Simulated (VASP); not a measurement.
Here is a VASP 6.6.1 calculation.

The input INCAR:

```
SYSTEM = Na2IF
PREC     = Accurate       ! precision mode
ENCUT    = 520            ! plane-wave cutoff, eV
EDIFF    = 1E-6           ! SCF threshold, eV
ISMEAR   = 0              ! smearing method
SIGMA    = 0.01           ! smearing width, eV
LREAL    = .False.        ! projectors in reciprocal space
LASPH    = .True.         ! aspherical terms in the spheres
NELM     = 100            ! most SCF steps
ALGO     = Normal         ! electronic algorithm
ISIF     = 2              ! what is computed and relaxed
LWAVE    = .False.        ! write WAVECAR
LCHARG   = .True.         ! write CHGCAR
GGA      = PE             ! functional
LELF     = .True.         ! ELF
LVHAR    = .True.       
NBANDS   = 22             ! bands
```

Contents of KPOINTS:

```
Automatic mesh
0
Gamma
  6 6 6
  0 0 0
```

The input POSCAR:

```
Na2IF
1.0
    1.9937131942      1.1510708494      6.5331398976
   -1.9937131942      1.1510708494      6.5331398976
    0.0000000000     -2.3021416987      6.5331398976
F I Na
1 1 2
Direct
    1.0000000000      0.0000000000      0.0000000000
    0.5000000000      0.5000000000      0.5000000000
    0.2713350416      0.2713350416      0.2713350416
    0.7286649584      0.7286649584      0.7286649584
```

Potentials or basis: VASP PAW PBE potentials, release 64 (F, I, Na_pv).

Run with:

```bash
$ cat potpaw_PBE.64/F/POTCAR potpaw_PBE.64/I/POTCAR potpaw_PBE.64/Na_pv/POTCAR > POTCAR
$ mpirun -np 1 vasp_std > vasp.out
```

Question: Estimate the band gap on the k mesh.

Answer: 1.90 eV.

Question: What does it give for the largest force?

Answer: 0.047 eV/Å.

Question: What does it give for the pressure?

Answer: 0.8 GPa.

Forces in eV/Å, atoms in the order of the input:
```
F    0.000  0.000  0.000
I    0.000  0.000  0.000
Na   0.000  0.000  0.047
Na   0.000  0.000 -0.047
```

Caveat: spin-orbit coupling is left out, which moves the levels of the heavy elements. A k mesh can miss the band edges.

Cost: the PBE single point behind this (4 atoms in its input) took 4.9 min of wall time on one MPI rank of Intel Xeon 8259CL. The host was shared with other jobs, which can slow a run.
